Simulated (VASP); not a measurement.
Set up this calculation in VASP 6.6.1, as the native input.

| Item | Value |
| --- | --- |
| Task | relaxation of cell and atoms |
| Functional | PBEsol |
| Dispersion | D3(BJ) |
| Potentials or basis | VASP PAW PBE potentials, release 64 (Cu) |
| Cutoff | 600 eV |
| k mesh | 9 × 9 × 3 |
| Occupations | gaussian, width 0.05 eV |
| Spin | no spin polarisation |
| Dipole correction | no |
| Further INCAR settings | ALGO = Normal; EDIFF = 1e-07; IBRION = 2; EDIFFG = -0.05; NSW = 50; ISIF = 3 |

The structure of Cu lies in POSCAR:

```
Cu
1.0
    2.5307640000      0.0000000000      0.0000000000
   -1.2653820000      2.1917060000      0.0000000000
    0.0000000000      0.0000000000      8.2618150000
Cu
4
Direct
    0.0000000000      0.0000000000      0.0000000000
    0.3333333333      0.6666666667      0.2500000000
    0.0000000000      0.0000000000      0.5000000000
    0.6666666667      0.3333333333      0.7500000000
```

This isn't the form of Cu at room conditions, which is fcc.

These files were run (other wordings do the same):

INCAR

```
  PREC = Accurate
  ENCUT = 600
  EDIFF = 1E-7
  ISMEAR = 0
  SIGMA = 0.05
  LREAL = F
  LASPH = T
  NELM = 120
  ALGO = Normal
  ISIF = 3
  LWAVE = F
  LCHARG = F
  GGA = PS
  IVDW = 12
  IBRION = 2
  NSW = 50
  EDIFFG = -0.05
  GGA_COMPAT = F
  NELMIN = 4
```

KPOINTS

```
regular mesh
0
Gamma
  9 9 3
```

Potentials or basis: VASP PAW PBE potentials, release 64 (Cu).

Launch:

```console
$ cat potpaw_PBE.64/Cu/POTCAR > POTCAR
$ mpirun -np 1 vasp_std > vasp.out
```

Results of the run:

- Relaxed volume: 10.85 Å³/atom
- Relaxed cell: a = 2.483 Å, b = 2.483 Å, c = 8.131 Å, α = 90.00°, β = 90.00°, γ = 120.00°
- Space group after relaxing (to 0.1 Å): P6_3/mmc (No. 194)
- Energy gained by relaxing: 17.8 meV/atom
- Ionic steps: 3
- Pressure after relaxing: -0.1 GPa
- Band gap on the k mesh: zero (bands 22 and 23 overlap by 5.29 eV)
- Dispersion energy per atom: -0.571 eV

Caveat: the PAW data sets were made with another functional, which shifts forces and pressure a little.

Run time: 110 s on 1 thread of Intel(R) Xeon(R) 6975P-C (Granite Rapids) (shared host), peak memory 0.19 GiB.
